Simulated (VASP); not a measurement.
# Mg2ZnS3 (P4/mmm) in VASP: further runs

Runs on Mg2ZnS3. Level: PBE. Tasks: single point.

All numbers are computed with VASP 6.6.1; they aren't measurements. Logs are shortened: lines on timing, memory, paths and dates and some standing lists are left out, and cuts for length are marked.

### 1 The cell of the first run

It takes space group P4/mmm (No. 123, tetragonal). Conventional cell: a = 4.597 Å, b = 4.597 Å, c = 6.033 Å, α = 90.00°, β = 90.00°, γ = 90.00°. Within 3.7 Å of Mg (site symmetry 4mm) lie 8 S at 2.72 to 3.61 Å and 2 Mg at 2.91 to 3.12 Å and 4 Zn at 3.56 Å. Within 3.1 Å of Zn (site symmetry 4/mmm) lie 6 S at 2.30 to 3.02 Å. Within 4.0 Å of S (site symmetry 4/mmm) lie 2 Zn at 3.02 Å and 8 Mg at 3.61 Å and 8 S at 3.79 Å. S (site symmetry mmm) has 2 Zn at 2.30 Å and 4 Mg at 2.72 Å within 3.0 Å.

The cell was generated, and may not be a known phase.

### 2 Single point, PBE

The input, INCAR:

```
PREC = Accurate ; ENCUT = 600
EDIFF = 1E-6 ; ISMEAR = 0
SIGMA = 0.15 ; LREAL = F
LASPH = T ; NELM = 120
ALGO = Normal ; ISIF = 2
LWAVE = F ; LCHARG = F
GGA = PE ; NBANDS = 26
GGA_COMPAT = F
```

The input, KPOINTS:

```
regular mesh
0
Gamma
  3 3 2
```

The input, POSCAR:

```
Mg2ZnS3
1.0
    4.5965609455      0.0000000000      0.0000000000
    0.0000000000      4.5965609455      0.0000000000
    0.0000000000      0.0000000000      6.0333265917
Mg Zn S
2 1 3
Direct
    0.0000000000      0.0000000000      0.2584742561
    0.0000000000      0.0000000000      0.7415257439
    0.5000000000      0.5000000000      0.5000000000
    0.5000000000      0.5000000000      0.0000000000
    0.0000000000      0.5000000000      0.5000000000
    0.5000000000      0.0000000000      0.5000000000
```

Potentials or basis: VASP PAW PBE potentials, release 64 (Mg, Zn, S).

Started as:

```sh
$ cat potpaw_PBE.64/Mg/POTCAR potpaw_PBE.64/Zn/POTCAR potpaw_PBE.64/S/POTCAR > POTCAR
$ mpirun -np 1 vasp_std > vasp.out
```

OUTCAR:

```text
PREC = Accurate
   ENCUT = 600
   EDIFF = 1E-6
   ISMEAR = 0
   LREAL = F
   LASPH = T
   NELM = 120
   ISIF = 2
   GGA = PE

 ion  position               nearest neighbor table
   1  0.000  0.000  0.258-   5 2.72   6 2.72   5 2.72   6 2.72   2 2.91   2 3.12
   2  0.000  0.000  0.742-   5 2.72   6 2.72   5 2.72   6 2.72   1 2.91   1 3.12
   3  0.500  0.500  0.500-   5 2.30   6 2.30   6 2.30   5 2.30
   4  0.500  0.500  0.000-
   5  0.000  0.500  0.500-   3 2.30   3 2.30   1 2.72   1 2.72   2 2.72   2 2.72
   6  0.500  0.000  0.500-   3 2.30   3 2.30   1 2.72   2 2.72   1 2.72   2 2.72

  LATTYP: Found a simple tetragonal cell.
 ALAT       =     4.5965609455
 C/A-ratio  =     1.3125740446

  Lattice vectors:

 A1 = (   4.5965609455,   0.0000000000,   0.0000000000)
 A2 = (   0.0000000000,   4.5965609455,   0.0000000000)
 A3 = (   0.0000000000,   0.0000000000,   6.0333265917)

Analysis of symmetry for initial positions (statically):
=====================================================================
 Subroutine PRICEL returns:
 Original cell was already a primitive cell.

 Routine SETGRP: Setting up the symmetry group for a
 simple tetragonal supercell.

 Subroutine GETGRP returns: Found 16 space group operations
 (whereof 16 operations were pure point group operations)
 out of a pool of 16 trial point group operations.

The static configuration has the point symmetry D_4h.

Analysis of symmetry for dynamics (positions and initial velocities):
=====================================================================
 Subroutine PRICEL returns:
 Original cell was already a primitive cell.

 Routine SETGRP: Setting up the symmetry group for a
 simple tetragonal supercell.

 Subroutine GETGRP returns: Found 16 space group operations
 (whereof 16 operations were pure point group operations)
 out of a pool of 16 trial point group operations.

The dynamic configuration has the point symmetry D_4h.

 Subroutine INISYM returns: Found 16 space group operations
 (whereof 16 operations are pure point group operations),
 and found     1 'primitive' translations

----------------------------------------------------------------------------------------

                                     Primitive cell

[... 78 lines left out ...]
   NELM   =    120;   NELMIN=  2; NELMDL= -5     # of ELM steps
   EDIFF  = 0.1E-05   stopping-criterion for ELM
   LREAL  =      F    real-space projection
   EDIFFG = 0.1E-04   stopping-criterion for IOM
   NSW    =      0    number of steps for IOM
   IBRION =     -1    ionic relax: 0-MD 1-quasi-New 2-CG
   NFREE  =      0    steps in history (QN), initial steepest desc. (CG)
   ISIF   =      2    stress and relaxation
   ISYM   =      2    0-nonsym 1-usesym 2-fastsym
   POTIM  = 0.5000    time-step for ionic-motion
   TEBEG  =    0.0;   TEEND  =   0.0 temperature during run
   PSTRESS=    0.0 pullay stress
   NELECT =      34.0000    total number of electrons
   NUPDOWN=      -1.0000    fix difference up-down
   EMIN   =  10.00;   EMAX   =-10.00  energy-range for DOS
   EFERMI =   0.00;   METHOD = LEGACY
   ISMEAR =     0;   SIGMA  =   0.15  broadening in eV -4-tet -1-fermi 0-gaus
   EFERMI_NEDOS =   21; number of points for ismear=-14 and -15
   IALGO  =     38    algorithm
   IMIX   =      4    mixing-type and parameters
     AMIX     =   0.40;   BMIX     =  1.00
     AMIX_MAG =   1.60;   BMIX_MAG =  1.00
  volume/ion in A,a.u.               =      21.25       143.37
  Fermi-wavevector in a.u.,A,eV,Ry     =   1.053805  1.991402 15.109332  1.110505
  Thomas-Fermi vector in A             =   2.188941
   LORBIT       =      0    0 simple, 1 ext, 2 COOP (PROOUT), +10 PAW based schemes
   GGA     = PE    functional components
   LHFCALC =     F    Hartree Fock is set to
   AEXX    =    0.0000 exact exchange contribution
   IVDW    =     0    specifies the selected vdW correction
   LEPSILON=     F    determine dielectric tensor
   LRPA    =     F    only Hartree local field effects (RPA)
 non-spin polarized calculation
 Gauss-broadening in eV      SIGMA  =   0.15
  energy-cutoff  :      600.00
  volume of cell :      127.47
 maximum number of plane-waves:      4274
 NGX is ok and might be reduce to    40

 number of electron      34.0000007 magnetization

 Free energy of the ion-electron system (eV)
  ---------------------------------------------------
  ext. energy  EPLUGINS =         0.00000000
  ---------------------------------------------------
  free energy    TOTEN  =       -18.41730275 eV

  energy without entropy =      -18.39074032  energy(sigma->0) =      -18.40402153

 E-fermi :   2.7938     XC(G=0):  -9.0846

 val. band max:        2.6806099430   @ k =   0.3333   0.3333   0.0000
 cond. band min:       2.9527068833   @ k =   0.0000   0.0000   0.5000
 fundamental gap:      0.2720969403
 Fermi energy:         2.7937926454

 k-point     1 :       0.0000    0.0000    0.0000
  band No.  band energies     occupation
      1     -11.0689      2.00000
      2      -9.0468      2.00000
      3      -7.8220      2.00000
      4      -3.8638      2.00000
      5      -3.7617      2.00000
      6      -3.7617      2.00000
[... 163 lines left out ...]
     25       9.2655      0.00000
     26       9.4163      0.00000

------------------------ aborting loop because EDIFF is reached ----------------------------------------

  FORCE on cell =-STRESS in cart. coord.  units (eV):
  Direction    XX          YY          ZZ          XY          YZ          ZX
  --------------------------------------------------------------------------------------
  -------------------------------------------------------------------------------------
  Total       -0.0743037     -0.0743037      0.1262992      0.0000000      0.0000000      0.0000000
  in kB       -0.9338951     -0.9338951      1.5874069      0.0000000      0.0000000      0.0000000
  external PRESSURE =      -0.0934611 kB  Pullay stress =       0.0000000 kB

 VOLUME and BASIS-vectors are now :
 -----------------------------------------------------------------------------
  energy-cutoff  :      600.00
  volume of cell :      127.47
      direct lattice vectors                 reciprocal lattice vectors
     4.596560946  0.000000000  0.000000000     0.217553952  0.000000000  0.000000000
     0.000000000  4.596560946  0.000000000     0.000000000  0.217553952  0.000000000
     0.000000000  0.000000000  6.033326592     0.000000000  0.000000000  0.165746042

 POSITION                                       TOTAL-FORCE (eV/Angst)
 -----------------------------------------------------------------------------------
      0.00000      0.00000      1.55946         0.000000     -0.000000      0.078486
      0.00000      0.00000      4.47387         0.000000      0.000000     -0.078486
      2.29828      2.29828      3.01666         0.000000      0.000000      0.000000
      2.29828      2.29828      0.00000         0.000000      0.000000      0.000000
      0.00000      2.29828      3.01666         0.000000      0.000000      0.000000
      2.29828      0.00000      3.01666         0.000000      0.000000      0.000000
 -----------------------------------------------------------------------------------
    total drift:                               -0.000000      0.000000     -0.000000

  FREE ENERGIE OF THE ION-ELECTRON SYSTEM (eV)
  ---------------------------------------------------
  free  energy   TOTEN  =       -18.4173027458 eV

  energy  without entropy=      -18.3907403234  energy(sigma->0) =      -18.40402153
```

OSZICAR:

```text
N       E                     dE             d eps       ncg     rms          rms(c)
DAV:   1     0.219770762889E+03    0.21977E+03   -0.15221E+04   312   0.138E+03
DAV:   2     0.867890031009E+01   -0.21109E+03   -0.19618E+03   328   0.287E+02
DAV:   3    -0.199185679754E+02   -0.28597E+02   -0.27685E+02   404   0.972E+01
DAV:   4    -0.208372507997E+02   -0.91868E+00   -0.91451E+00   368   0.185E+01
DAV:   5    -0.208524012208E+02   -0.15150E-01   -0.15142E-01   406   0.255E+00    0.116E+01
DAV:   6    -0.185853870589E+02    0.22670E+01   -0.38638E+00   426   0.354E+01    0.890E+00
DAV:   7    -0.184574596479E+02    0.12793E+00   -0.15327E+00   374   0.741E+00    0.509E+00
DAV:   8    -0.184229940115E+02    0.34466E-01   -0.90192E-02   350   0.227E+00    0.190E+00
DAV:   9    -0.184173945456E+02    0.55995E-02   -0.33314E-02   350   0.960E-01    0.337E-01
DAV:  10    -0.184171537356E+02    0.24081E-03   -0.20429E-03   358   0.265E-01    0.218E-01
DAV:  11    -0.184173500564E+02   -0.19632E-03   -0.49228E-04   358   0.299E-01    0.147E-01
DAV:  12    -0.184173012700E+02    0.48786E-04   -0.22486E-04   428   0.189E-01    0.114E-02
DAV:  13    -0.184173028083E+02   -0.15383E-05   -0.17025E-05   364   0.251E-02    0.788E-03
DAV:  14    -0.184173027458E+02    0.62565E-07   -0.54430E-07   222   0.866E-03
   1 F= -.18417303E+02 E0= -.18404022E+02  d E =-.265624E-01
```

stdout:

```text
POSCAR found type information on POSCAR MgZnS
 POSCAR found :  3 types and       6 ions
 scaLAPACK will be used
 LDA part: xc-table for (Slater+PW92), standard interpolation
 POSCAR, INCAR and KPOINTS ok, starting setup
 FFT: planning ... GRIDC
 FFT: planning ... GRID_SOFT
 FFT: planning ... GRID
 WAVECAR not read
 entering main loop
```

It took 38 s on 1 thread of Intel Xeon 8481C, shared host; peak memory 0.26 GiB.

Results:

```yaml
Free_energy: -18.4173 eV
Pressure: 0.0 GPa
Largest_force: 0.078 eV/Å
Band_gap_on_the_k_mesh: zero (bands 17 and 18 overlap by 0.02 eV)
```

Forces in eV/Å, atoms in the order of the input:
```
Mg   0.000  0.000  0.078
Mg   0.000  0.000 -0.078
Zn   0.000  0.000  0.000
S    0.000  0.000  0.000
S    0.000  0.000  0.000
S    0.000  0.000  0.000
```

Caveat: the k points lie up to 0.52 Å⁻¹ apart; semilocal functionals underestimate gaps, and a narrow one can read as zero.

### 3 Single point, PBE

This run uses another cell than the first one, of 22.39 Å³/atom.

The input, INCAR:

```
SYSTEM = Mg2ZnS3
ALGO     = Normal         ! electronic algorithm
EDIFF    = 1E-6           ! SCF threshold, eV
ENCUT    = 600            ! plane-wave cutoff, eV
GGA      = PE             ! functional
GGA_COMPAT= .False.      
ISIF     = 2              ! what is computed and relaxed
ISMEAR   = 0              ! smearing method
LASPH    = .True.         ! aspherical terms in the spheres
LCHARG   = .False.        ! write CHGCAR
LREAL    = .False.        ! projectors in reciprocal space
LWAVE    = .False.        ! write WAVECAR
NBANDS   = 26             ! bands
NELM     = 120            ! most SCF steps
PREC     = Accurate       ! precision mode
SIGMA    = 0.15           ! smearing width, eV
```

The input, KPOINTS:

```
k-points
0
Gamma
  3 3 3
  0 0 0
```

The input, POSCAR:

```
Mg2ZnS3
1.0
    5.3357910941      0.0000000000      0.0000000000
    0.0000000000      5.3357910941      0.0000000000
    0.0000000000      0.0000000000      4.7182404229
Mg Zn S
2 1 3
Direct
    0.5000000000      0.0000000000      0.5000000000
    0.0000000000      0.5000000000      0.5000000000
    0.5000000000      0.5000000000      0.0000000000
    0.5000000000      0.0000000000      0.0000000000
    0.0000000000      0.5000000000      0.0000000000
    0.0000000000      0.0000000000      0.0000000000
```

Potentials or basis: VASP PAW PBE potentials, release 64 (Mg, Zn, S).

Started as:

```sh
$ cat potpaw_PBE.64/Mg/POTCAR potpaw_PBE.64/Zn/POTCAR potpaw_PBE.64/S/POTCAR > POTCAR
$ mpirun -np 1 vasp_std > vasp.out
```

Run time: 23 s. Hardware: 1 thread of Intel Xeon 8481C, shared host; peak memory 0.29 GiB.

The run converged. Its results:

```yaml
Free_energy: -16.0132 eV
Pressure: -0.1 GPa
Band_gap_on_the_k_mesh: zero (bands 17 and 18 overlap by 0.38 eV)
```

Stress tensor (GPa, compression positive):
```
-0.18  0.00  0.00
 0.00 -0.18  0.00
 0.00  0.00  0.18
```

Levels at points of the mesh, in eV from the Fermi level:
| k point | band 14 | band 15 | band 16 | band 17 | band 18 | band 19 | band 20 | band 21 |
| --- | --- | --- | --- | --- | --- | --- | --- | --- |
| (0.00, 0.00, 0.00) | -3.57 | -3.03 | -1.15 | -0.76 | 2.53 | 2.53 | 2.61 | 3.11 |

Caveat: the k points lie up to 0.44 Å⁻¹ apart; semilocal functionals underestimate gaps, and a narrow one can read as zero.

The gap in the log of VASP goes by the Fermi energy; the results here count the filled bands.